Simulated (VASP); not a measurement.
Crystal: Pd.

```
Pd
1.0
     0.00000    1.95865    1.95865
     1.95865    0.00000    1.95865
     1.95865    1.95865    0.00000
Pd
1
Direct
  0.00000 0.00000 0.00000
```

* Program: VASP 6.6.1
* Task: relaxation of cell and atoms
* Functional: RPBE
* Potentials or basis: VASP PAW PBE potentials, release 64 (Pd)
* Cutoff: 500 eV
* k mesh: 8 × 8 × 8
* Occupations: gaussian, width 0.1 eV
* Spin: no spin polarisation

At the start: pressure 8.7 GPa; volume 15.03 Å³/atom.

Problem. Where does the relaxation end?

Solution. Over 3 steps the energy falls by 20.1 meV/atom and the volume is 15.83 Å³/atom (+5.3 %); space group Fm-3m (No. 225, to 0.1 Å) before and after.

The path:
```
step  energy change (eV)  largest force (eV/Å)  pressure (GPa)  volume (Å³)
   1              0.0000                0.0000            8.66        15.03
   2              0.0073                0.0000           -7.86        16.86
   3             -0.0201                0.0000           -0.09        15.83
```

Final structure:
```
Pd
1.0
     0.00000    1.99286    1.99286
     1.99286    0.00000    1.99286
     1.99286    1.99286    0.00000
Pd
1
Direct
  0.00000 0.00000 0.00000
```

Caveat: the PAW data sets were made with another functional, which shifts forces and pressure a little.

Run time: the RPBE cell relaxation behind this took 18 s (wall time) on one MPI rank of Intel Xeon 8481C. Command: `mpirun -np 1 vasp_std > vasp.out`. The host was shared with other jobs, which can slow a run.
